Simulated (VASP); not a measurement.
Runs of VASP 6.6.1 on BaTiO3. The structure is that of space group P4/mmm (No. 123), or close to it. The cells are those of the table. 

```tsv
cell	gap on the mesh (eV)	pressure (GPa)
a = 4.133, b = 4.133, c = 3.802 Å, 5 atoms	1.55	3.4
a = 4.512, b = 4.512, c = 3.190 Å, 5 atoms	(a)	33.1
a = 3.782, b = 3.782, c = 4.539 Å, 5 atoms	1.41	9.5
a = 4.640, b = 4.640, c = 3.016 Å, 5 atoms	-	51.9
a = 3.894, b = 3.894, c = 4.283 Å, 5 atoms	1.55	3.8
a = 3.511, b = 3.511, c = 5.267 Å, 5 atoms	0.85	(b)
a = 4.366, b = 4.366, c = 3.406 Å, 5 atoms	1.27	17.1
a = 3.581, b = 3.581, c = 5.063 Å, 5 atoms	1.02	30.0
a = 3.683, b = 3.683, c = 4.788 Å, 5 atoms	1.26	17.8
a = 4.243, b = 4.243, c = 3.607 Å, 5 atoms	1.42	8.1
```

Alike in all rows: task single point; level PBE; potentials or basis VASP PAW PBE potentials, release 64 (Ba_sv, Ti_sv, O); no spin polarisation; k mesh 8 × 8 × 8; cutoff (eV) 520; smearing gaussian 0.05 eV.

Q: Fill in the values left out.

A: (a) 0.79; (b) 40.6.

Caveats: the cell stands under pressure; spin-orbit coupling is left out, which moves the levels of the heavy elements; atoms lie so close that the PAW spheres overlap strongly, which falsifies energies and pressures (at least some runs); semilocal functionals often make such compounds metallic where correlation or magnetic order opens a gap, which also shifts bond lengths (at least some runs).

A k mesh can miss the band edges, and the runs leave out spin-orbit coupling on Ba.

Cost: 10 timed runs behind this (PBE single point; inputs of 5 atoms) needed 3 to 4.1 min of wall time each (median 3.4 min), on one MPI rank of Intel Xeon 8259CL. Launch command: `mpirun -np 1 vasp_std > vasp.out`. The hosts were shared, so the times are rough.
